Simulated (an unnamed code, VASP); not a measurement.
YRu2Rh4 in VASP and in the unnamed code

```
CELL_PARAMETERS angstrom
-3.31218 3.31218 2.54740
3.31218 -3.31218 2.54740
3.31218 3.31218 -2.54740
ATOMIC_POSITIONS crystal
Y 0.00000 0.00000 0.00000
Ru 0.75000 0.25000 0.50000
Ru 0.25000 0.75000 0.50000
Rh 0.30107 0.30107 0.60214
Rh 0.69893 0.69893 0.39786
Rh 0.30107 0.69893 0.00000
Rh 0.69893 0.30107 0.00000
```

Alike in both runs: functional PBE; k mesh 8 × 8 × 8; occupations gaussian, width 0.1 eV; no spin polarisation.

The unnamed code relaxed the structure, and its values are those at the end. VASP's run is a single point on that final structure, the one shown.

```csv
,VASP,unnamed code
version,VASP 6.6.1,unnamed code
potentials or method,"VASP PAW PBE potentials, release 64 (Y_sv, Ru_pv, Rh_pv)","scalar-relativistic, plane waves, PAW"
plane-wave cutoff (eV),520,420
valence electrons in the cell,99,111
```

VASP gave:

* gap on the k mesh at the Fermi level (eV): none
* pressure (GPa): 0.0
* rms of the force components (eV/Å): 0.003

Question: What did the unnamed code give for the same quantities?

Answer: gap on the k mesh at the Fermi level (eV): none; pressure (GPa): 0.0; rms of the force components (eV/Å): 0.000.

A gap of «none» marks a metal or a gap that the smearing closes. The functional is the same, so the differences come from potentials, cutoffs and numerics. VASP's potentials hold 99 valence electrons a cell and the unnamed code's 111, so a difference there can come from the potentials and not from the codes.

Cost of the runs:

|  | VASP | unnamed code |
| --- | --- | --- |
| wall time | not given | 20 s |
| run on | 1 core | 3 threads |
| processor | virtual AMD Turin | Intel Xeon 6975P-C (Granite Rapids) |
| launch command | `mpirun -np 1 vasp_std > vasp.out` | `dft run input.yaml --threads 3 --pin off --max-ram 7680MiB --backend cpu --events-out ev --progress --plain --runs-dir out` |

Each run was timed once on a host shared with other jobs, which can slow it. The unnamed code's time covers its whole relaxation, of 4 steps. The unnamed code was a development build. These times show the scale of the cost.
